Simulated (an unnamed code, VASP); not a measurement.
Si4Mo3 in VASP and in the unnamed code

INCAR

```
SYSTEM = Si4Mo3
PREC = Accurate
ENCUT = 500
EDIFF = 1E-7
ISMEAR = 0
SIGMA = 0.2
LREAL = .FALSE.
LASPH = .TRUE.
NELM = 120
ALGO = Normal
ISIF = 3
LWAVE = .FALSE.
LCHARG = .FALSE.
GGA = PE
IBRION = 2
NSW = 36
EDIFFG = -0.08
GGA_COMPAT = .FALSE.
NELMIN = 4
```

Contents of KPOINTS:

```
regular mesh
0
G
  4 4 4
  0 0 0
```

The input POSCAR:

```
Si4Mo3
1.0
    4.5289747000      0.0000000000      0.0000000000
    0.0000000000      4.5289747000      0.0000000000
    0.0000000000      0.0000000000      4.5289747000
Si Mo
4 3
Direct
    0.5000000000      0.5000000000      0.5000000000
    0.5000000000      0.0000000000      0.0000000000
    0.0000000000      0.5000000000      0.0000000000
    0.0000000000      0.0000000000      0.5000000000
    0.5000000000      0.5000000000      0.0000000000
    0.0000000000      0.5000000000      0.5000000000
    0.5000000000      0.0000000000      0.5000000000
```

Input for the unnamed code:

```yaml
crystal:
  lattice:
    - [4.5289747, 0.0, 0.0]
    - [0.0, 4.5289747, 0.0]
    - [0.0, 0.0, 4.5289747]
  atoms:
    - { symbol: Si, position: [0.5, 0.5, 0.5] }
    - { symbol: Si, position: [0.5, 0.0, 0.0] }
    - { symbol: Si, position: [0.0, 0.5, 0.0] }
    - { symbol: Si, position: [0.0, 0.0, 0.5] }
    - { symbol: Mo, position: [0.5, 0.5, 0.0] }
    - { symbol: Mo, position: [0.0, 0.5, 0.5] }
    - { symbol: Mo, position: [0.5, 0.0, 0.5] }
basis:
  ecutwfc: 420
kpoints:
  mp_grid: { grid: [4, 4, 4] }
hamiltonian:
  xc: pbe
scf:
  occupations: { method: gaussian, width: 0.2 }
  lower_state_search: "off"
output:
  forces: true
  stress: true
  eigenvalues: true
relax:
  adjacent_minimum: "off"
  f_tol: 0.08
  max_steps: 16
  cell: { stress_tol: 0.8 }
```

Change from the starting cell: species swapped into the W3N4 type (Pm-3m, No. 221).

Alike in both runs: task relaxation of cell and atoms; functional PBE; k mesh 4 × 4 × 4; occupations gaussian, width 0.2 eV; no spin polarisation.

```csv
,VASP,unnamed code
version,VASP 6.6.1,unnamed code
potentials or method,"VASP PAW PBE potentials, release 64 (Si, Mo_sv), cutoff 500 eV","scalar-relativistic, plane waves, PAW"
valence electrons in the cell,58,58
```

The unnamed code gave:

| Quantity | Value |
| --- | --- |
| gap on the k mesh at the Fermi level, each at its own relaxed structure (eV) | none |
| relaxed volume (Å³/atom) | 17.28 |
| relaxed cell length with the largest relative difference (Å) | 4.946 |

**Question.** Estimate VASP's values.

**Answer.** gap on the k mesh at the Fermi level, each at its own relaxed structure (eV): none; relaxed volume (Å³/atom): 17.30; relaxed cell length with the largest relative difference (Å): 4.947.

A gap of «none» marks a metal or a gap that the smearing closes.

Noted on VASP's run: the volume moved by over 15 %.

Time and hardware:

- unnamed code: 10 s of wall time on 1 thread of an Intel Xeon 6975P-C (Granite Rapids), started by `dft run input.yaml --threads 1 --pin off --max-ram 2560MiB --backend cpu --events-out ev --progress --plain --runs-dir out`.

Each time is that of a single run on a host shared with other jobs, which can slow it. The unnamed code's time covers its whole relaxation, of 6 steps. The unnamed code was a development build. These times show the scale of the cost.
